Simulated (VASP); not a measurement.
Input of a VASP 6.6.1 run:

Contents of INCAR:

```
SYSTEM = Si4Te
PREC = Accurate
ENCUT = 500
EDIFF = 1E-7
ISMEAR = 0
SIGMA = 0.1
LREAL = .FALSE.
LASPH = .TRUE.
NELM = 120
ALGO = Normal
ISIF = 3
LWAVE = .FALSE.
LCHARG = .FALSE.
GGA = PE
IBRION = 2
NSW = 100
EDIFFG = -0.01
GGA_COMPAT = .FALSE.
NELMIN = 4
```

KPOINTS

```
regular mesh
0
G
  8 8 8
  0 0 0
```

POSCAR

```
Si4Te
1.0
   -3.1495644854      3.1495644854      3.1495644854
    3.1495644854     -3.1495644854      3.1495644854
    3.1495644854      3.1495644854     -3.1495644854
Si Te
4 1
Direct
    0.5000000000      0.5000000000      0.5000000000
    0.5000000000      0.0000000000      0.0000000000
    0.0000000000      0.0000000000      0.5000000000
    0.0000000000      0.5000000000      0.0000000000
    0.0000000000      0.0000000000      0.0000000000
```

Potentials or basis: VASP PAW PBE potentials, release 64 (Si, Te).

Launch:

```bash
$ cat potpaw_PBE.64/Si/POTCAR potpaw_PBE.64/Te/POTCAR > POTCAR
$ mpirun -np 1 vasp_std > vasp.out
```

(1) What does it give for the relaxed cell?

(2) Predict the space group after relaxing (to 0.1 Å).

(3) Predict the relaxed volume.

## Answers

(1) a = 5.410 Å, b = 5.410 Å, c = 5.410 Å, α = 109.47°, β = 109.47°, γ = 109.47°.

(2) Im-3m (No. 229).

(3) 24.38 Å³/atom.

The PBE cell relaxation behind this (5 atoms in its input) took 2 min of wall time on one MPI rank of Intel Xeon (Emerald Rapids). The host was shared with other jobs.
